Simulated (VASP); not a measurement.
# Y3Hg (a cell with a defect) in VASP: single point with r2SCAN

Aim: the single point of Y3Hg (a cell with a defect) with r2SCAN.

All numbers are computed with VASP 6.6.1; they aren't measurements. Logs are shortened: lines on timing, memory, paths and dates and some standing lists are left out, and cuts for length are marked.

### Step 1. The cell of the first run

The cell holds a defect, 8 atoms: a = 5.847 Å, b = 5.819 Å, c = 5.839 Å, α = 90.37°, β = 90.15°, γ = 89.54°.

### Step 2. Single point, r2SCAN

File POSCAR:

```
Y3Hg
1.0
    5.8472350000      0.0233950000     -0.0077760000
    0.0233950000      5.8186570000     -0.0185590000
   -0.0077760000     -0.0185590000      5.8384900000
Y Hg
6 2
Direct
    0.2607880000      0.0064750000      0.4939500000
    0.4972110000      0.7508820000      0.0002660000
    0.4944590000      0.2484100000      0.0007320000
    0.0009540000      0.5093270000      0.7481480000
    0.9948960000      0.5124190000      0.2543170000
    0.5080030000      0.5048820000      0.5071690000
    0.7486660000      0.9932850000      0.5053790000
    0.0002070000      0.0003210000      0.0032390000
```

File INCAR.step1:

```
SYSTEM = Y3Hg
  PREC = Accurate
  ENCUT = 520
  ISMEAR = -5
  SIGMA = 0.0303
  LREAL = .FALSE.
  LASPH = .TRUE.
  NELM = 100
  LMAXMIX = 4
  GGA = PE
  ALGO = Normal
  EDIFF = 1E-4
  LWAVE = .TRUE.
  LCHARG = .FALSE.
```

File INCAR.step2:

```
SYSTEM = Y3Hg
  PREC = Accurate
  ENCUT = 520
  EDIFF = 1E-6
  ISMEAR = -1
  SIGMA = 0.0303
  LREAL = .FALSE.
  LASPH = .TRUE.
  NELM = 100
  ALGO = Normal
  ISIF = 2
  LWAVE = .FALSE.
  LCHARG = .FALSE.
  LMAXMIX = 4
  METAGGA = R2SCAN
  LMIXTAU = .TRUE.
  LORBIT = 11
  ISTART = 1
```

File KPOINTS:

```
Automatic mesh
0
Gamma
  3 3 3
  0.5 0 0.5
```

Potentials or basis: VASP PAW PBE potentials, release 64 (Y_sv, Hg).

Command:

```console
$ cat potpaw_PBE.64/Y_sv/POTCAR potpaw_PBE.64/Hg/POTCAR > POTCAR
$ cp INCAR.step1 INCAR
$ mpirun -np 1 vasp_std > vasp.out
$ cp INCAR.step2 INCAR
$ mpirun -np 1 vasp_std > vasp.out
```

OUTCAR:

```text
SYSTEM = Y3Hg
   PREC = Accurate
   ENCUT = 520
   EDIFF = 1E-6
   ISMEAR = -1
   LREAL = .FALSE.
   LASPH = .TRUE.
   NELM = 100
   ISIF = 2
   METAGGA = R2SCAN
   LORBIT = 11
   ISTART = 1

 ion  position               nearest neighbor table
   1  0.261  0.006  0.494-   7 2.85   7 3.00   8 3.24   6 3.25   6 3.25   8 3.35   3 3.50   2 3.52
                             3 3.54   5 3.56   2 3.59   4 3.60   5 3.61   4 3.61
   2  0.497  0.751  0.000-   3 2.89   3 2.92   6 3.21   8 3.24   8 3.29   6 3.30   1 3.52   5 3.54
                             4 3.55   7 3.55   4 3.57   7 3.58   1 3.59   5 3.59
   3  0.494  0.248  0.001-   2 2.89   2 2.92   8 3.24   6 3.26   8 3.28   6 3.30   1 3.50   1 3.54
                             7 3.57   4 3.57   5 3.61   7 3.62   5 3.62   4 3.66
   4  0.001  0.509  0.748-   5 2.88   5 2.96   6 3.20   8 3.21   6 3.29   8 3.32   7 3.48   2 3.55
                             3 3.57   2 3.57   1 3.60   1 3.61   7 3.63   3 3.66
   5  0.995  0.512  0.254-   4 2.88   4 2.96   8 3.20   6 3.21   8 3.31   6 3.34   7 3.46   2 3.54
                             1 3.56   2 3.59   3 3.61   1 3.61   3 3.62   7 3.67
   6  0.508  0.505  0.507-   7 3.18   4 3.20   2 3.21   5 3.21   1 3.25   1 3.25   3 3.26   7 3.28
                             4 3.29   2 3.30   3 3.30   5 3.34
   7  0.749  0.993  0.505-   1 2.85   1 3.00   6 3.18   8 3.25   6 3.28   8 3.28   5 3.46   4 3.48
                             2 3.55   3 3.57   2 3.58   3 3.62   4 3.63   5 3.67
   8  0.000  0.000  0.003-   5 3.20   4 3.21   2 3.24   3 3.24   1 3.24   7 3.25   3 3.28   7 3.28
                             2 3.29   5 3.31   4 3.32   1 3.35

  LATTYP: Found a triclinic cell.
 ALAT       =     8.2166281167
 B/A-ratio  =     0.7081656303
 C/A-ratio  =     1.0043124847
 COS(alpha) =     0.0011775304
 COS(beta)  =     0.5022350528
 COS(gamma) =     0.7036367612

  Lattice vectors:

 A1 = (  -0.0156190000,  -5.8000980000,  -5.8199310000)
 A2 = (  -0.0233950000,  -5.8186570000,   0.0185590000)
 A3 = (  -5.8394590000,  -0.0048360000,  -5.8307140000)

Analysis of symmetry for initial positions (statically):
=====================================================================
 Subroutine PRICEL returns:
 Original cell was already a primitive cell.

 Routine SETGRP: Setting up the symmetry group for a
 triclinic supercell.

 Subroutine GETGRP returns: Found  1 space group operations
 (whereof  1 operations were pure point group operations)
 out of a pool of  2 trial point group operations.

The static configuration has the point symmetry C_1 .

Analysis of symmetry for dynamics (positions and initial velocities):
=====================================================================
 Subroutine PRICEL returns:
 Original cell was already a primitive cell.

 Routine SETGRP: Setting up the symmetry group for a
 triclinic supercell.

 Subroutine GETGRP returns: Found  1 space group operations
 (whereof  1 operations were pure point group operations)
 out of a pool of  2 trial point group operations.

The dynamic configuration has the point symmetry C_1 .

 Subroutine INISYM returns: Found  1 space group operations
 (whereof  1 operations are pure point group operations),
 and found     1 'primitive' translations

----------------------------------------------------------------------------------------

                                     Primitive cell

  volume of cell :     198.6377

  direct lattice vectors                    reciprocal lattice vectors
     5.847235000  0.023395000 -0.007776000     0.171024052 -0.000686915  0.000225595
     0.023395000  5.818657000 -0.018559000    -0.000686915  0.171865465  0.000545400
    -0.007776000 -0.018559000  5.838490000     0.000225595  0.000545400  0.171279197

  length of vectors
     5.847286972  5.818733629  5.838524675     0.171025581  0.171867703  0.171280213

  position of ions in fractional coordinates (direct lattice)
     0.260788000  0.006475000  0.493950000
     0.497211000  0.750882000  0.000266000
     0.494459000  0.248410000  0.000732000
     0.000954000  0.509327000  0.748148000
     0.994896000  0.512419000  0.254317000
     0.508003000  0.504882000  0.507169000
     0.748666000  0.993285000  0.505379000
     0.000207000  0.000321000  0.003239000

  ion indices of the primitive-cell ions
   primitive index   ion index
                 1           1
                 2           2
                 3           3
                 4           4
                 5           5
                 6           6
                 7           7
                 8           8

----------------------------------------------------------------------------------------

 KPOINTS: Automatic mesh

Automatic generation of k-mesh.
 Grid dimensions read from file:
 generate k-points for:    3    3    3

 Generating k-lattice:

  Cartesian coordinates                     Fractional coordinates (reciprocal lattice)
     0.057008017 -0.000228972  0.000075198     0.333333333 -0.000000000  0.000000000
    -0.000228972  0.057288488  0.000181800    -0.000000000  0.333333333  0.000000000
     0.000075198  0.000181800  0.057093066    -0.000000000 -0.000000000  0.333333333

  Length of vectors
     0.057008527  0.057289234  0.057093404

  Shift w.r.t. Gamma in fractional coordinates (k-lattice)
     0.500000000  0.000000000  0.500000000

 Subroutine IBZKPT returns following result:
 ===========================================

 Found     14 irreducible k-points:

 Following reciprocal coordinates:
            Coordinates               Weight
  0.166667 -0.000000  0.166667      2.000000
  0.500000 -0.000000  0.166667      2.000000
 -0.166667  0.000000  0.166667      2.000000
  0.166667  0.333333  0.166667      2.000000
  0.500000  0.333333  0.166667      2.000000
 -0.166667  0.333333  0.166667      2.000000
  0.166667 -0.333333  0.166667      2.000000
  0.500000 -0.333333  0.166667      2.000000
 -0.166667 -0.333333  0.166667      2.000000
  0.166667  0.000000  0.500000      2.000000
  0.500000  0.000000  0.500000      1.000000
  0.166667  0.333333  0.500000      2.000000
  0.500000  0.333333  0.500000      2.000000
 -0.166667  0.333333  0.500000      2.000000
   k-points           NKPTS =     14   k-points in BZ     NKDIM =     14   number of bands    NBANDS=     54
   number of dos      NEDOS =    301   number of ions     NIONS =      8
   total plane-waves  NPLWV = 110592
   dimension x,y,z NGX =    48 NGY =   48 NGZ =   48
   dimension x,y,z NGXF=    96 NGYF=   96 NGZF=   96
   ions per type =               6   2
   NGX,Y,Z   is equivalent  to a cutoff of  13.65, 13.71, 13.67 a.u.
   NGXF,Y,Z  is equivalent  to a cutoff of  27.29, 27.43, 27.34 a.u.
 SYSTEM =  Y3Hg
   PREC   = accura    normal or accurate (medium, high low for compatibility)
   ISTART =      1    job   : 0-new  1-cont  2-samecut
   ICHARG =      0    charge: 1-file 2-atom 10-const
   ISPIN  =      1    spin polarized calculation?
   LNONCOLLINEAR =      F non collinear calculations
   LSORBIT =      F    spin-orbit coupling
   LASPH  =      T    aspherical Exc in radial PAW
   ENCUT  =  520.0 eV  38.22 Ry    6.18 a.u.  10.87 10.82 10.86*2*pi/ulx,y,z
   NELM   =    100;   NELMIN=  2; NELMDL=  0     # of ELM steps
   EDIFF  = 0.1E-05   stopping-criterion for ELM
   LREAL  =      F    real-space projection
   EDIFFG = 0.1E-04   stopping-criterion for IOM
   NSW    =      0    number of steps for IOM
   IBRION =     -1    ionic relax: 0-MD 1-quasi-New 2-CG
   NFREE  =      0    steps in history (QN), initial steepest desc. (CG)
   ISIF   =      2    stress and relaxation
   ISYM   =      2    0-nonsym 1-usesym 2-fastsym
   POTIM  = 0.5000    time-step for ionic-motion
   TEBEG  =    0.0;   TEEND  =   0.0 temperature during run
   PSTRESS=    0.0 pullay stress
   NELECT =      90.0000    total number of electrons
   NUPDOWN=      -1.0000    fix difference up-down
   EMIN   =  10.00;   EMAX   =-10.00  energy-range for DOS
   EFERMI =   0.00;   METHOD = LEGACY
   ISMEAR =    -1;   SIGMA  =   0.03  broadening in eV -4-tet -1-fermi 0-gaus
   EFERMI_NEDOS =   21; number of points for ismear=-14 and -15
   IALGO  =     38    algorithm
   IMIX   =      4    mixing-type and parameters
     AMIX     =   0.40;   BMIX     =  1.00
     AMIX_MAG =   1.60;   BMIX_MAG =  1.00
  volume/ion in A,a.u.               =      24.83       167.56
  Fermi-wavevector in a.u.,A,eV,Ry     =   1.257385  2.376114 21.511058  1.581018
  Thomas-Fermi vector in A             =   2.391047
   LORBIT       =     11    0 simple, 1 ext, 2 COOP (PROOUT), +10 PAW based schemes
   METAGGA = R2SCAN    functional components
   LHFCALC =     F    Hartree Fock is set to
   AEXX    =    0.0000 exact exchange contribution
   IVDW    =     0    specifies the selected vdW correction
   LEPSILON=     F    determine dielectric tensor
   LRPA    =     F    only Hartree local field effects (RPA)
 non-spin polarized calculation
  energy-cutoff  :      520.00
  volume of cell :      198.64
 maximum number of plane-waves:      5375
 NGX is ok and might be reduce to    48
   NGX = 21   NGY = 21   NGZ = 21

 number of electron      90.0000001 magnetization

 Free energy of the ion-electron system (eV)
  ---------------------------------------------------
  ext. energy  EPLUGINS =         0.00000000
  ---------------------------------------------------
  free energy    TOTEN  =      -219.73942034 eV

  energy without entropy =     -219.70775724  energy(sigma->0) =     -219.72358879

 E-fermi :   4.2069     XC(G=0): -11.3540

 val. band max:        4.1599693595   @ k =   0.1667  -0.0000   0.1667
 cond. band min:       4.2096284998   @ k =   0.1667   0.3333   0.5000
 fundamental gap:      0.0496591403
 Fermi energy:         4.2069222687

 k-point     1 :       0.1667   -0.0000    0.1667
  band No.  band energies     occupation
      1     -39.7659      2.00000
      2     -39.6948      2.00000
      3     -39.6539      2.00000
      4     -39.4540      2.00000
      5     -39.4378      2.00000
      6     -39.2321      2.00000
[... 46 lines left out ...]
     53       6.1462      0.00000
     54       6.3705      0.00000

 k-point     2 :       0.5000   -0.0000    0.1667
  band No.  band energies     occupation
      1     -39.7610      2.00000
      2     -39.6869      2.00000
      3     -39.6620      2.00000
      4     -39.4535      2.00000
      5     -39.4380      2.00000
      6     -39.2369      2.00000
[... 46 lines left out ...]
     53       5.9934      0.00000
     54       6.3929      0.00000

 k-point     3 :      -0.1667    0.0000    0.1667
  band No.  band energies     occupation
      1     -39.7659      2.00000
      2     -39.6949      2.00000
      3     -39.6536      2.00000
      4     -39.4542      2.00000
      5     -39.4378      2.00000
      6     -39.2321      2.00000
[... 46 lines left out ...]
     53       6.1162      0.00000
     54       6.3838      0.00000
[... 514 lines left out ...]
 k-point    13 :       0.5000    0.3333    0.5000
  band No.  band energies     occupation
      1     -39.7501      2.00000
      2     -39.6324      2.00000
      3     -39.5882      2.00000
      4     -39.5331      2.00000
      5     -39.4971      2.00000
      6     -39.2438      2.00000
[... 46 lines left out ...]
     53       6.2928      0.00000
     54       6.5065      0.00000

 k-point    14 :      -0.1667    0.3333    0.5000
  band No.  band energies     occupation
      1     -39.7509      2.00000
      2     -39.6359      2.00000
      3     -39.5920      2.00000
      4     -39.5361      2.00000
      5     -39.4928      2.00000
      6     -39.2371      2.00000
[... 46 lines left out ...]
     53       6.2200      0.00000
     54       6.3275      0.00000

------------------------ aborting loop because EDIFF is reached ----------------------------------------

  FORCE on cell =-STRESS in cart. coord.  units (eV):
  Direction    XX          YY          ZZ          XY          YZ          ZX
  --------------------------------------------------------------------------------------
  -------------------------------------------------------------------------------------
  Total       11.1109990     10.5483989     12.9604427     -0.0344530      0.0805305     -0.0062946
  in kB       89.6193913     85.0815561    104.5366831     -0.2778922      0.6495447     -0.0507708
  external PRESSURE =      93.0792101 kB  Pullay stress =       0.0000000 kB

 VOLUME and BASIS-vectors are now :
 -----------------------------------------------------------------------------
  energy-cutoff  :      520.00
  volume of cell :      198.64
      direct lattice vectors                 reciprocal lattice vectors
     5.847235000  0.023395000 -0.007776000     0.171024052 -0.000686915  0.000225595
     0.023395000  5.818657000 -0.018559000    -0.000686915  0.171865465  0.000545400
    -0.007776000 -0.018559000  5.838490000     0.000225595  0.000545400  0.171279197

 POSITION                                       TOTAL-FORCE (eV/Angst)
 -----------------------------------------------------------------------------------
      1.52120      0.03461      2.88177        -1.408971      0.089977      0.079754
      2.92487      4.38075     -0.01625         0.463729      0.693794      0.061304
      2.89702      1.45697     -0.00418         0.493182     -0.635448      0.036972
      0.01168      2.94974      4.35859        -0.078011     -0.191381      0.677630
      5.82740      3.00015      1.46758        -0.165407     -0.172135     -0.603383
      2.97828      2.94021      2.94778         0.467968     -0.118225     -0.197280
      4.39693      5.78772      2.92639         0.272250      0.144907      0.016438
      0.00119      0.00181      0.01890        -0.044740      0.188512     -0.071435
 -----------------------------------------------------------------------------------
    total drift:                                0.000796     -0.000595     -0.000692

  FREE ENERGIE OF THE ION-ELECTRON SYSTEM (eV)
  ---------------------------------------------------
  free  energy   TOTEN  =      -219.7394203438 eV

  energy  without entropy=     -219.7077572439  energy(sigma->0) =     -219.72358879

 total charge

# of ion       s       p       d       f       tot
--------------------------------------------------
    1        2.265   6.356   1.015   0.024   9.660
    2        2.284   6.289   1.170   0.021   9.765
    3        2.283   6.282   1.151   0.021   9.737
    4        2.276   6.286   1.161   0.021   9.743
    5        2.277   6.284   1.151   0.021   9.733
    6        2.309   6.279   1.234   0.020   9.842
    7        0.861   0.562   9.177   0.000  10.600
    8        0.881   0.528   9.189   0.000  10.598
--------------------------------------------------
tot         15.436  38.865  25.249   0.128  79.678
```

Run time: 8.9 min. Hardware: 1 thread of Intel Xeon Platinum 8488C (Sapphire Rapids), shared host; peak memory 0.41 GiB.

What came out:

| Item | Value |
| --- | --- |
| Free energy | -219.7394 eV |
| Pressure | 9.3 GPa |
| Largest force | 1.414 eV/Å |
| Band gap on the k mesh | zero (bands 45 and 46 overlap by 0.22 eV) |
| Valence electrons inside the program's atomic spheres | Y 9.66, 9.77, 9.74, 9.73, 9.84 (each value once); Hg 10.60 |

Forces in eV/Å, atoms in the order of the input:
```
Y   -1.409  0.090  0.080
Y    0.464  0.694  0.061
Y    0.493 -0.635  0.037
Y   -0.078 -0.191  0.678
Y   -0.165 -0.172 -0.603
Y    0.468 -0.118 -0.197
Hg   0.272  0.145  0.016
Hg  -0.045  0.189 -0.071
```

Levels at points of the mesh, in eV from the Fermi level:
```csv
k point,band 41,band 42,band 43,band 44,band 45,band 46,band 47,band 48,band 49,band 50
"(0.50, 0.00, 0.50)",-1.25,-1.12,-0.69,-0.21,0.01,0.14,0.23,0.65,0.83,1.44
```

Caveat: the PAW data sets were made with another functional, which shifts forces and pressure a little; spin-orbit coupling is left out, which moves the levels of the heavy elements; tetrahedron occupations give inexact forces and stress in metals.
